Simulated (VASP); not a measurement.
InSb3:

```xyz
4
Lattice="0.0000 3.8483 3.8483 3.8483 0.0000 3.8483 3.8483 3.8483 0.0000" Properties=species:S:1:pos:R:3 pbc="T T T"
In    0.0000    0.0000    0.0000
Sb    1.9241    1.9241    1.9241
Sb    5.7724    5.7724    5.7724
Sb    3.8483    3.8483    3.8483
```

Base run:

* Program: VASP 6.6.1
* Functional: PBE
* Dispersion: D3(BJ)
* Potentials or basis: VASP PAW PBE potentials, release 64 (In_d, Sb)
* Cutoff: 520 eV
* k mesh: 10 × 10 × 10
* Occupations: gaussian, width 0.1 eV
* Spin: no spin polarisation

Its results: band gap on the k mesh zero (bands 14 and 15 overlap by 3.29 eV); pressure -4.6 GPa.

Task: The run is repeated on the same cell with these changes: functional from PBE to r2SCAN; further incar settings from ALGO = Normal; EDIFF = 1e-06; NBANDS = 22 to ALGO = Normal; EDIFF = 1e-07; NBANDS = 22. What comes out?

Result: Band gap on the k mesh zero (bands 14 and 15 overlap by 3.40 eV); pressure -4.2 GPa.

Caveats: the cell stands under tension; spin-orbit coupling is left out, which moves the levels of the heavy elements; the PAW data sets were made with another functional, which shifts forces and pressure a little (at least some runs).

Wall-clock times with 4 atoms in the input: PBE+D3(BJ) single point, 77 s; r2SCAN+D3(BJ) single point, 6.3 min. They ran on one MPI rank of Intel Xeon 8481C. Launch command: `mpirun -np 1 vasp_std > vasp.out`. The times give a sense of scale, and aren't a controlled comparison. The hosts were shared with other jobs, which can slow a run.
